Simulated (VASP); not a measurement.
Wanted: the native input for a VASP 6.6.1 run.

```yaml
Task: single point
Functional: PBE
Potentials_or_basis: VASP PAW PBE potentials, release 64 (Ni)
Cutoff: 520 eV
k_mesh: 21 × 21 × 21
Occupations: fermi-dirac, width 0.1 eV
Spin: no spin polarisation
Dipole_correction: no
Further_INCAR_settings: ALGO = Normal; EDIFF = 1e-06; NBANDS = 11
```

The structure of Ni lies in POSCAR:

```
Ni
1.0
   -1.1789182773      1.1789182773      1.1789182773
    1.1789182773     -1.1789182773      1.1789182773
    1.1789182773      1.1789182773     -1.1789182773
Ni
1
Direct
    0.0000000000      0.0000000000      0.0000000000
```

This cell differs from its parent crystal: volume scaled by 0.6.

These files were run (other wordings do the same):

INCAR

```
PREC = Accurate
ENCUT = 520
EDIFF = 1E-6
ISMEAR = -1
SIGMA = 0.1
LREAL = False
LASPH = True
NELM = 100
ALGO = Normal
ISIF = 2
LWAVE = False
LCHARG = True
GGA = PE
LELF = True
LVHAR = True
NBANDS = 11
```

KPOINTS

```
regular mesh
0
Gamma
  21 21 21
```

Potentials or basis: VASP PAW PBE potentials, release 64 (Ni).

The run is started by

```bash
$ cat potpaw_PBE.64/Ni/POTCAR > POTCAR
$ mpirun -np 1 vasp_std > vasp.out
```

Results of the run:

```
Pressure               : 339.0 GPa
Band gap on the k mesh : zero (band 5 reaches 19.58 eV, above the bottom of band 6 at 17.37 eV)
```

Caveat: the run has no spin polarisation.

It took 5.2 s on 1 thread of Intel(R) Xeon(R) 6975P-C (Granite Rapids) (shared host), peak memory 0.13 GiB.
